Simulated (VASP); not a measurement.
# WS2 in VASP: settings compared, part 2 of 2

VASP 6.6.1.

### 3 Single point, PBE0

This run uses another cell than the first one.

POSCAR

```
WS2
1.0
    3.1583305969      0.0000000000      0.0000000000
   -1.5791652984      2.7351945304      0.0000000000
    0.0000000000      0.0000000000     16.9502499330
W S
1 2
Direct
    0.0000000000      0.0000000000      0.0000000000
    0.3333333333      0.6666666667      0.0919220517
    0.3333333333      0.6666666667      0.9080779483
```

INCAR.step1

```
SYSTEM = WS2
PREC = Accurate
ENCUT = 520
EDIFF = 1E-5
ISMEAR = -1
SIGMA = 0.05
LREAL = .FALSE.
LASPH = .TRUE.
NELM = 80
ALGO = Normal
ISIF = 2
LWAVE = .TRUE.
LCHARG = .FALSE.
GGA = PE
NBANDS = 20
```

INCAR.step2

```
SYSTEM = WS2
PREC = Accurate
ENCUT = 520
EDIFF = 1E-6
ISMEAR = -1
SIGMA = 0.05
LREAL = .FALSE.
LASPH = .TRUE.
NELM = 80
ALGO = Normal
ISIF = 2
LWAVE = .FALSE.
LCHARG = .FALSE.
GGA = PE
LHFCALC = .TRUE.
AEXX = 0.25
PRECFOCK = Normal
ISTART = 1
NBANDS = 20
```

KPOINTS

```
regular mesh
0
G
  5 5 1
  0 0 0
```

Potentials or basis: VASP PAW PBE potentials, release 64 (W_sv, S).

Command:

```sh
$ cat potpaw_PBE.64/W_sv/POTCAR potpaw_PBE.64/S/POTCAR > POTCAR
$ cp INCAR.step1 INCAR
$ mpirun -np 1 vasp_std > vasp.out
$ cp INCAR.step2 INCAR
$ mpirun -np 1 vasp_std > vasp.out
```

OUTCAR:

```text
SYSTEM = WS2
   PREC = Accurate
   ENCUT = 520
   EDIFF = 1E-6
   ISMEAR = -1
   LREAL = .FALSE.
   LASPH = .TRUE.
   NELM = 80
   ISIF = 2
   GGA = PE
   LHFCALC = .TRUE.
   AEXX = 0.25
   PRECFOCK = Normal
   ISTART = 1

 ion  position               nearest neighbor table
   1  0.000  0.000  0.000-   2 2.40   3 2.40   2 2.40   3 2.40   2 2.40   3 2.40
   2  0.333  0.667  0.092-   1 2.40   1 2.40   1 2.40
   3  0.333  0.667  0.908-   1 2.40   1 2.40   1 2.40

  LATTYP: Found a hexagonal cell.
 ALAT       =     3.1583305969
 C/A-ratio  =     5.3668384018

  Lattice vectors:

 A1 = (   3.1583305969,   0.0000000000,   0.0000000000)
 A2 = (  -1.5791652984,   2.7351945304,   0.0000000000)
 A3 = (   0.0000000000,   0.0000000000,  16.9502499330)

Analysis of symmetry for initial positions (statically):
=====================================================================
 Subroutine PRICEL returns:
 Original cell was already a primitive cell.

 Routine SETGRP: Setting up the symmetry group for a
 hexagonal supercell.

 Subroutine GETGRP returns: Found 12 space group operations
 (whereof 12 operations were pure point group operations)
 out of a pool of 24 trial point group operations.

The static configuration has the point symmetry D_3h.

Analysis of symmetry for dynamics (positions and initial velocities):
=====================================================================
 Subroutine PRICEL returns:
 Original cell was already a primitive cell.

 Routine SETGRP: Setting up the symmetry group for a
 hexagonal supercell.

 Subroutine GETGRP returns: Found 12 space group operations
 (whereof 12 operations were pure point group operations)
 out of a pool of 24 trial point group operations.

The dynamic configuration has the point symmetry D_3h.

 Subroutine INISYM returns: Found 12 space group operations
 (whereof 12 operations are pure point group operations),
 and found     1 'primitive' translations

----------------------------------------------------------------------------------------

                                     Primitive cell

  volume of cell :     146.4273

  direct lattice vectors                    reciprocal lattice vectors
     3.158330597  0.000000000  0.000000000     0.316622966  0.182802354  0.000000000
    -1.579165298  2.735194530  0.000000000     0.000000000  0.365604709  0.000000000
     0.000000000  0.000000000 16.950249933     0.000000000  0.000000000  0.058996180

  length of vectors
     3.158330597  3.158330597 16.950249933     0.365604709  0.365604709  0.058996180

  position of ions in fractional coordinates (direct lattice)
     0.000000000  0.000000000  0.000000000
     0.333333333  0.666666667  0.091922052
     0.333333333  0.666666667  0.908077948

  ion indices of the primitive-cell ions
   primitive index   ion index
                 1           1
                 2           2
                 3           3

----------------------------------------------------------------------------------------

 KPOINTS: regular mesh

Automatic generation of k-mesh.
 Grid dimensions read from file:
 generate k-points for:    5    5    1

 Generating k-lattice:

  Cartesian coordinates                     Fractional coordinates (reciprocal lattice)
     0.063324593  0.036560471  0.000000000     0.200000000  0.000000000  0.000000000
     0.000000000  0.073120942  0.000000000     0.000000000  0.200000000  0.000000000
     0.000000000  0.000000000  0.058996180     0.000000000  0.000000000  1.000000000

  Length of vectors
     0.073120942  0.073120942  0.058996180

  Shift w.r.t. Gamma in fractional coordinates (k-lattice)
     0.000000000  0.000000000  0.000000000

 Subroutine IBZKPT returns following result:
 ===========================================

 Found      5 irreducible k-points:

 Following reciprocal coordinates:
            Coordinates               Weight
  0.000000  0.000000  0.000000      1.000000
  0.200000  0.000000  0.000000      6.000000
  0.400000  0.000000  0.000000      6.000000
  0.200000  0.200000  0.000000      6.000000
  0.400000  0.200000  0.000000      6.000000
   k-points           NKPTS =      5   k-points in BZ     NKDIM =     25   number of bands    NBANDS=     20
   number of dos      NEDOS =    301   number of ions     NIONS =      3
   total plane-waves  NPLWV =  72576
   dimension x,y,z NGX =    24 NGY =   24 NGZ =  126
   dimension x,y,z NGXF=    48 NGYF=   48 NGZF=  252
   ions per type =               1   2
   NGX,Y,Z   is equivalent  to a cutoff of  12.63, 12.63, 12.36 a.u.
   NGXF,Y,Z  is equivalent  to a cutoff of  25.27, 25.27, 24.72 a.u.
 SYSTEM =  WS2
   PREC   = accura    normal or accurate (medium, high low for compatibility)
   ISTART =      1    job   : 0-new  1-cont  2-samecut
   ICHARG =      0    charge: 1-file 2-atom 10-const
   ISPIN  =      1    spin polarized calculation?
   LNONCOLLINEAR =      F non collinear calculations
   LSORBIT =      F    spin-orbit coupling
   LASPH  =      T    aspherical Exc in radial PAW
   ENCUT  =  520.0 eV  38.22 Ry    6.18 a.u.   5.87  5.87 31.52*2*pi/ulx,y,z
   NELM   =     80;   NELMIN=  2; NELMDL=  0     # of ELM steps
   EDIFF  = 0.1E-05   stopping-criterion for ELM
   LREAL  =      F    real-space projection
   EDIFFG = 0.1E-04   stopping-criterion for IOM
   NSW    =      0    number of steps for IOM
   IBRION =     -1    ionic relax: 0-MD 1-quasi-New 2-CG
   NFREE  =      0    steps in history (QN), initial steepest desc. (CG)
   ISIF   =      2    stress and relaxation
   ISYM   =      3    0-nonsym 1-usesym 2-fastsym
   POTIM  = 0.5000    time-step for ionic-motion
   TEBEG  =    0.0;   TEEND  =   0.0 temperature during run
   PSTRESS=    0.0 pullay stress
   NELECT =      26.0000    total number of electrons
   NUPDOWN=      -1.0000    fix difference up-down
   EMIN   =  10.00;   EMAX   =-10.00  energy-range for DOS
   EFERMI =   0.00;   METHOD = LEGACY
   ISMEAR =    -1;   SIGMA  =   0.05  broadening in eV -4-tet -1-fermi 0-gaus
   EFERMI_NEDOS =   21; number of points for ismear=-14 and -15
   IALGO  =     38    algorithm
   IMIX   =      1    mixing-type and parameters
     AMIX     =   0.40;   BMIX     =  1.00
     AMIX_MAG =   1.60;   BMIX_MAG =  1.00
  volume/ion in A,a.u.               =      48.81       329.38
  Fermi-wavevector in a.u.,A,eV,Ry     =   0.920150  1.738831 11.519727  0.846676
  Thomas-Fermi vector in A             =   2.045423
   LORBIT       =      0    0 simple, 1 ext, 2 COOP (PROOUT), +10 PAW based schemes
   GGA     = PE    functional components
   LHFCALC =     T    Hartree Fock is set to
   PRECFOCK=normal    Normal, Fast or Accurate (Low or Medium for compatibility)
   ENCUT4O =  -1.0   cutoff for four orbital integrals eV
   NKREDX  =     1    reduce k-point grid by
   NKREDY  =     1    reduce k-point grid by
   NKREDZ  =     1    reduce k-point grid by
   AEXX    =    0.2500 exact exchange contribution
   HFSCREEN=    0.0000 screening length (either q_TF or 0.3 A-1)
   HFSCREENC=   0.0000 screening length for correlation (either q_TF or 0.3 A-1)
   ENCUTFOCK=  -1.0 apply spherical cutoff to Coloumb kernel
   IVDW    =     0    specifies the selected vdW correction
   LEPSILON=     F    determine dielectric tensor
   LRPA    =     F    only Hartree local field effects (RPA)
 non-spin polarized calculation
  energy-cutoff  :      520.00
  volume of cell :      146.43
 maximum number of plane-waves:      3962
 NGX is ok and might be reduce to    24
  NGX = 18; NGY = 18; NGZ = 96

 number of electron      25.9999996 magnetization

 Free energy of the ion-electron system (eV)
  ---------------------------------------------------
  ext. energy  EPLUGINS =         0.00000000
  ---------------------------------------------------
  free energy    TOTEN  =       -30.41177937 eV

  energy without entropy =      -30.41177937  energy(sigma->0) =      -30.41177937

 E-fermi :  -0.9165     XC(G=0):  -3.5216

 val. band max:       -1.9847595167   @ k =   0.0000   0.0000   0.0000
 cond. band min:       1.6068642392   @ k =   0.2000   0.2000   0.0000
 fundamental gap:      3.5916237558
 Fermi energy:        -0.9164885950

 k-point     1 :       0.0000    0.0000    0.0000
  band No.  band energies     occupation
      1     -79.9391      2.00000
      2     -42.7432      2.00000
      3     -42.5292      2.00000
      4     -42.5292      2.00000
      5     -18.5126      2.00000
      6     -16.6506      2.00000
[... 104 lines left out ...]
     19       8.2383      0.00000
     20       8.9606      0.00000

------------------------ aborting loop because EDIFF is reached ----------------------------------------

  FORCE on cell =-STRESS in cart. coord.  units (eV):
  Direction    XX          YY          ZZ          XY          YZ          ZX
  --------------------------------------------------------------------------------------
  -------------------------------------------------------------------------------------
  Total       -0.2063442     -0.2063442     -0.2558633     -0.0000000      0.0000000     -0.0000000
  in kB       -2.2577768     -2.2577768     -2.7996045     -0.0000000      0.0000000     -0.0000000
  external PRESSURE =      -2.4383860 kB  Pullay stress =       0.0000000 kB

 VOLUME and BASIS-vectors are now :
 -----------------------------------------------------------------------------
  energy-cutoff  :      520.00
  volume of cell :      146.43
      direct lattice vectors                 reciprocal lattice vectors
     3.158330597  0.000000000  0.000000000     0.316622966  0.182802354  0.000000000
    -1.579165298  2.735194530  0.000000000     0.000000000  0.365604709  0.000000000
     0.000000000  0.000000000 16.950249933     0.000000000  0.000000000  0.058996180

 POSITION                                       TOTAL-FORCE (eV/Angst)
 -----------------------------------------------------------------------------------
      0.00000      0.00000      0.00000        -0.000000      0.000000      0.000000
     -0.00000      1.82346      1.55810         0.000000     -0.000000     -0.054401
     -0.00000      1.82346     15.39215         0.000000     -0.000000      0.054401
 -----------------------------------------------------------------------------------
    total drift:                               -0.000010      0.000006      0.000002

  FREE ENERGIE OF THE ION-ELECTRON SYSTEM (eV)
  ---------------------------------------------------
  free  energy   TOTEN  =       -30.4117793691 eV

  energy  without entropy=      -30.4117793690  energy(sigma->0) =      -30.41177937
```

It took 8.9 min on 1 thread of Intel Xeon Platinum 8375C at 2.90GHz (Ice Lake), shared host; peak memory 0.25 GiB.

Results:

```
Free energy            : -30.4118 eV
Largest force          : 0.054 eV/Å
Band gap on the k mesh : 3.59 eV (least direct gap 4.16 eV)
```

Forces on the atoms (eV/Å):
```
W    0.000  0.000  0.000
S    0.000  0.000 -0.054
S    0.000  0.000  0.054
```

Caveat: the k points lie up to 0.46 Å⁻¹ apart; the PAW data sets were made with another functional, which shifts forces and pressure a little; spin-orbit coupling is left out, which moves the levels of the heavy elements.
